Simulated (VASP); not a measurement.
Write the native input for VASP 6.6.1 that does the following.

* Task: relaxation of cell and atoms
* Functional: LDA
* Potentials or basis: VASP PAW LDA potentials, release 64 (Zr_sv, Hg)
* Cutoff: 500 eV
* k mesh: 7 × 7 × 7
* Occupations: methfessel-paxton, width 0.0188 eV
* Spin: no spin polarisation
* Dipole correction: no
* Further INCAR settings: ALGO = Normal; EDIFF = 1e-07; IBRION = 2; EDIFFG = -0.02; NSW = 80; ISIF = 3

The structure of ZrHg3 lies in POSCAR:

```
ZrHg3
1.0
    0.0000000000      3.4650000000      3.4650000000
    3.4650000000      0.0000000000      3.4650000000
    3.4650000000      3.4650000000      0.0000000000
Zr Hg
1 3
Direct
    0.0000000000      0.0000000000      0.0000000000
    0.5000000000      0.5000000000      0.5000000000
    0.2500000000      0.2500000000      0.2500000000
    0.7500000000      0.7500000000      0.7500000000
```

The input as run:

INCAR

```
SYSTEM = ZrHg3
  PREC = Accurate
  ENCUT = 500
  EDIFF = 1E-7
  ISMEAR = 1
  SIGMA = 0.0188
  LREAL = .False.
  LASPH = .True.
  NELM = 120
  ALGO = Normal
  ISIF = 3
  LWAVE = .False.
  LCHARG = .False.
  IBRION = 2
  NSW = 80
  EDIFFG = -0.02
  GGA_COMPAT = .False.
  NELMIN = 4
```

KPOINTS

```
regular mesh
0
Gamma
  7 7 7
  0 0 0
```

Potentials or basis: VASP PAW LDA potentials, release 64 (Zr_sv, Hg).

Run with:

```sh
$ cat potpaw_LDA.64/Zr_sv/POTCAR potpaw_LDA.64/Hg/POTCAR > POTCAR
$ mpirun -np 1 vasp_std > vasp.out
```

Results of the run:

```json
{
 "Relaxed volume": "20.27 Å³/atom",
 "Relaxed cell": "a = 4.858 Å, b = 4.858 Å, c = 4.858 Å, α = 60.00°, β = 60.00°, γ = 60.00°",
 "Space group after relaxing (to 0.1 Å)": "Fm-3m (No. 225)",
 "Energy gained by relaxing": "4.6 meV/atom",
 "Ionic steps": "3",
 "Pressure after relaxing": "0.0 GPa"
}
```

Run time: 2.5 min on 1 thread of Intel Xeon 8259CL, on a shared host, peak memory 0.2 GiB.
